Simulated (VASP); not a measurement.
# PbF2 (P4mm) in VASP: single point with PBE

Aim: the single point of PbF2 with PBE.

All numbers are computed with VASP 6.6.1; they aren't measurements. Logs are shortened: lines on timing, memory, paths and dates and some standing lists are left out, and cuts for length are marked.

## 1. The cell of the first run

Symmetry: P4mm, No. 99, tetragonal system. The conventional cell has a = 3.919 Å, b = 3.919 Å, c = 3.549 Å, α = 90.00°, β = 90.00°, γ = 90.00°. Within 3.7 Å of Pb (site symmetry 4mm) lie 12 F at 2.80 to 3.34 Å and 2 Pb at 3.55 Å. Within 1.9 Å of F (site symmetry 4mm) lie 1 F at 1.45 Å. Within 1.9 Å of F (site symmetry 4mm) lie 1 F at 1.45 Å.

The cell was generated, and may not be a known phase.

## 2. Single point, PBE

Contents of INCAR:

```
SYSTEM = PbF2
PREC = Accurate
ENCUT = 520
EDIFF = 1E-7
ISMEAR = 0
SIGMA = 0.1
LREAL = .FALSE.
LASPH = .TRUE.
NELM = 80
ALGO = Normal
ISIF = 2
LWAVE = .FALSE.
LCHARG = .FALSE.
GGA = PE
NBANDS = 21
```

Contents of KPOINTS:

```
regular mesh
0
G
  4 4 6
  0 0 0
```

Contents of POSCAR:

```
PbF2
1.0
    3.9192459800      0.0000000000      0.0000000000
    0.0000000000      3.9192459800      0.0000000000
    0.0000000000      0.0000000000      3.5486061500
Pb F
1 2
Direct
    0.5000000000      0.5000000000      0.0633212400
    0.0000000000      0.0000000000      0.5404667600
    0.0000000000      0.0000000000      0.9499368300
```

Potentials or basis: VASP PAW PBE potentials, release 64 (Pb_d, F).

On the command line:

```
> cat potpaw_PBE.64/Pb_d/POTCAR potpaw_PBE.64/F/POTCAR > POTCAR
> mpirun -np 1 vasp_std > vasp.out
```

OUTCAR:

```text
SYSTEM = PbF2
   PREC = Accurate
   ENCUT = 520
   EDIFF = 1E-7
   ISMEAR = 0
   LREAL = .FALSE.
   LASPH = .TRUE.
   NELM = 80
   ISIF = 2
   GGA = PE

 ion  position               nearest neighbor table
   1  0.500  0.500  0.063-   3 2.80   3 2.80   3 2.80   3 2.80
   2  0.000  0.000  0.540-   3 1.45
   3  0.000  0.000  0.950-   2 1.45   1 2.80   1 2.80   1 2.80   1 2.80

  LATTYP: Found a simple tetragonal cell.
 ALAT       =     3.9192459800
 C/A-ratio  =     0.9054308324

  Lattice vectors:

 A1 = (   3.9192459800,   0.0000000000,   0.0000000000)
 A2 = (   0.0000000000,   3.9192459800,   0.0000000000)
 A3 = (   0.0000000000,   0.0000000000,   3.5486061500)

Analysis of symmetry for initial positions (statically):
=====================================================================
 Subroutine PRICEL returns:
 Original cell was already a primitive cell.

 Routine SETGRP: Setting up the symmetry group for a
 simple tetragonal supercell.

 Subroutine GETGRP returns: Found  8 space group operations
 (whereof  8 operations were pure point group operations)
 out of a pool of 16 trial point group operations.

The static configuration has the point symmetry C_4v.

Analysis of symmetry for dynamics (positions and initial velocities):
=====================================================================
 Subroutine PRICEL returns:
 Original cell was already a primitive cell.

 Routine SETGRP: Setting up the symmetry group for a
 simple tetragonal supercell.

 Subroutine GETGRP returns: Found  8 space group operations
 (whereof  8 operations were pure point group operations)
 out of a pool of 16 trial point group operations.

The dynamic configuration has the point symmetry C_4v.

 Subroutine INISYM returns: Found  8 space group operations
 (whereof  8 operations are pure point group operations),
 and found     1 'primitive' translations

----------------------------------------------------------------------------------------

                                     Primitive cell

  volume of cell :      54.5083

  direct lattice vectors                    reciprocal lattice vectors
     3.919245980  0.000000000  0.000000000     0.255151120  0.000000000  0.000000000
     0.000000000  3.919245980  0.000000000     0.000000000  0.255151120  0.000000000
     0.000000000  0.000000000  3.548606150     0.000000000  0.000000000  0.281800785
[... 81 lines left out ...]
   LSORBIT =      F    spin-orbit coupling
   LASPH  =      T    aspherical Exc in radial PAW
   ENCUT  =  520.0 eV  38.22 Ry    6.18 a.u.   7.29  7.29  6.60*2*pi/ulx,y,z
   NELM   =     80;   NELMIN=  2; NELMDL= -5     # of ELM steps
   EDIFF  = 0.1E-06   stopping-criterion for ELM
   LREAL  =      F    real-space projection
   EDIFFG = 0.1E-05   stopping-criterion for IOM
   NSW    =      0    number of steps for IOM
   IBRION =     -1    ionic relax: 0-MD 1-quasi-New 2-CG
   NFREE  =      0    steps in history (QN), initial steepest desc. (CG)
   ISIF   =      2    stress and relaxation
   ISYM   =      2    0-nonsym 1-usesym 2-fastsym
   POTIM  = 0.5000    time-step for ionic-motion
   TEBEG  =    0.0;   TEEND  =   0.0 temperature during run
   PSTRESS=    0.0 pullay stress
   NELECT =      28.0000    total number of electrons
   NUPDOWN=      -1.0000    fix difference up-down
   EMIN   =  10.00;   EMAX   =-10.00  energy-range for DOS
   EFERMI =   0.00;   METHOD = LEGACY
   ISMEAR =     0;   SIGMA  =   0.10  broadening in eV -4-tet -1-fermi 0-gaus
   EFERMI_NEDOS =   21; number of points for ismear=-14 and -15
   IALGO  =     38    algorithm
   IMIX   =      4    mixing-type and parameters
     AMIX     =   0.40;   BMIX     =  1.00
     AMIX_MAG =   1.60;   BMIX_MAG =  1.00
  volume/ion in A,a.u.               =      18.17       122.61
  Fermi-wavevector in a.u.,A,eV,Ry     =   1.311112  2.477643 23.388625  1.719015
  Thomas-Fermi vector in A             =   2.441596
   LORBIT       =      0    0 simple, 1 ext, 2 COOP (PROOUT), +10 PAW based schemes
   GGA     = PE    functional components
   LHFCALC =     F    Hartree Fock is set to
   AEXX    =    0.0000 exact exchange contribution
   IVDW    =     0    specifies the selected vdW correction
   LEPSILON=     F    determine dielectric tensor
   LRPA    =     F    only Hartree local field effects (RPA)
 non-spin polarized calculation
 Gauss-broadening in eV      SIGMA  =   0.10
  energy-cutoff  :      520.00
  volume of cell :       54.51
 maximum number of plane-waves:      1480
 NGX is ok and might be reduce to    30

 number of electron      27.9999986 magnetization

 Free energy of the ion-electron system (eV)
  ---------------------------------------------------
  ext. energy  EPLUGINS =         0.00000000
  ---------------------------------------------------
  free energy    TOTEN  =        -7.30659526 eV

  energy without entropy =       -7.29898857  energy(sigma->0) =       -7.30279191

 E-fermi :   4.7488     XC(G=0):  -9.5337

 val. band max:        4.7252046017   @ k =   0.2500   0.2500   0.3333
 cond. band min:       4.9195454449   @ k =   0.5000   0.0000   0.3333
 fundamental gap:      0.1943408432
 Fermi energy:         4.7488088486

 k-point     1 :       0.0000    0.0000    0.0000
  band No.  band energies     occupation
      1     -22.8624      2.00000
      2     -16.8263      2.00000
      3     -13.1595      2.00000
      4     -13.0503      2.00000
      5     -13.0442      2.00000
      6     -12.9225      2.00000
[... 565 lines left out ...]
     20      16.2831      0.00000
     21      16.4485      0.00000

------------------------ aborting loop because EDIFF is reached ----------------------------------------

  FORCE on cell =-STRESS in cart. coord.  units (eV):
  Direction    XX          YY          ZZ          XY          YZ          ZX
  --------------------------------------------------------------------------------------
  -------------------------------------------------------------------------------------
  Total       -0.4633973     -0.4633973     18.5110168      0.0000000     -0.0000000     -0.0000000
  in kB      -13.6207561    -13.6207561    544.0991079      0.0000000     -0.0000000     -0.0000000
  external PRESSURE =     172.2858653 kB  Pullay stress =       0.0000000 kB

 VOLUME and BASIS-vectors are now :
 -----------------------------------------------------------------------------
  energy-cutoff  :      520.00
  volume of cell :       54.51
      direct lattice vectors                 reciprocal lattice vectors
     3.919245980  0.000000000  0.000000000     0.255151120  0.000000000  0.000000000
     0.000000000  3.919245980  0.000000000     0.000000000  0.255151120  0.000000000
     0.000000000  0.000000000  3.548606150     0.000000000  0.000000000  0.281800785

 POSITION                                       TOTAL-FORCE (eV/Angst)
 -----------------------------------------------------------------------------------
      1.95962      1.95962      0.22470         0.000000      0.000000      0.402351
      0.00000      0.00000      1.91790         0.000000      0.000000    -11.799684
      0.00000      0.00000      3.37095        -0.000000      0.000000     11.397333
 -----------------------------------------------------------------------------------
    total drift:                                0.000000      0.000000     -0.000040

  FREE ENERGIE OF THE ION-ELECTRON SYSTEM (eV)
  ---------------------------------------------------
  free  energy   TOTEN  =        -7.3065952603 eV

  energy  without entropy=       -7.2989885690  energy(sigma->0) =       -7.30279191
```

stdout:

```text
POSCAR found type information on POSCAR PbF
 POSCAR found :  2 types and       3 ions
 scaLAPACK will be used
 LDA part: xc-table for (Slater+PW92), standard interpolation
 POSCAR, INCAR and KPOINTS ok, starting setup
 FFT: planning ... GRIDC
 FFT: planning ... GRID_SOFT
 FFT: planning ... GRID
 WAVECAR not read
 entering main loop
```

Wall time 52 s (1 thread of Oxide Virtual Turin-like, shared host); peak memory 0.14 GiB.

Results:

* Free energy: -7.3066 eV
* Pressure: 17.2 GPa
* Largest force: 11.800 eV/Å
* Band gap on the k mesh: zero (bands 14 and 15 overlap by 2.82 eV)

Forces on the atoms (eV/Å):
```
Pb    0.000   0.000   0.402
F     0.000   0.000 -11.800
F     0.000   0.000  11.397
```

Stress tensor (GPa, compression positive):
```
-1.36  0.00  0.00
 0.00 -1.36  0.00
 0.00  0.00 54.41
```

Caveat: the k points lie up to 0.40 Å⁻¹ apart, too coarse for converged energies and pressures of a metal; spin-orbit coupling is left out, which moves the levels of the heavy elements; forces of over 1 eV/Å act on the atoms, so gaps and moduli don't describe the material at rest.

The gap in the log of VASP goes by the Fermi energy; the results here count the filled bands.